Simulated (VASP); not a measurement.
NdN, 2 atoms in the cell. The structure is cubic, space group Fm-3m (No. 225). The conventional cell has a = 5.132 Å, b = 5.132 Å, c = 5.132 Å, α = 90.00°, β = 90.00°, γ = 90.00°. Within 3.4 Å of Nd (site symmetry m-3m) lie 6 N at 2.57 Å. Within 3.4 Å of N (site symmetry m-3m) lie 6 Nd at 2.57 Å. 

```yaml
Program: VASP 6.6.1
Task: single point
Functional: PBEsol
Potentials_or_basis: VASP PAW PBE potentials, release 64 (Nd, N)
Cutoff: 600 eV
k_mesh: 6 × 6 × 6
Occupations: gaussian, width 0.05 eV
Spin: collinear spin
Starting_moments: "[3.22, -0.11] μB"
Fixed_moment: 3 μB
Hubbard_terms: Nd f U = 5.0 eV, J = 0.7 eV
Dipole_correction: no
LDAUTYPE: 1
Hund's_J: 0.7
Further_INCAR_settings: ALGO = Normal; EDIFF = 1e-06; NBANDS = 20
```

Potentials or basis: VASP PAW PBE potentials, release 64 (Nd, N).

Run with:

```sh
$ cat potpaw_PBE.64/Nd/POTCAR potpaw_PBE.64/N/POTCAR > POTCAR
$ mpirun -np 1 vasp_std > vasp.out
```

Hardware: 1 thread of Intel Xeon 8481C, with other jobs on the host.

Question: How long does it take, and how much memory?

Answer: Run time: 54 s on 1 thread of Intel Xeon 8481C (shared host), peak memory 0.21 GiB. Counts: scf iterations 31, k points 16.
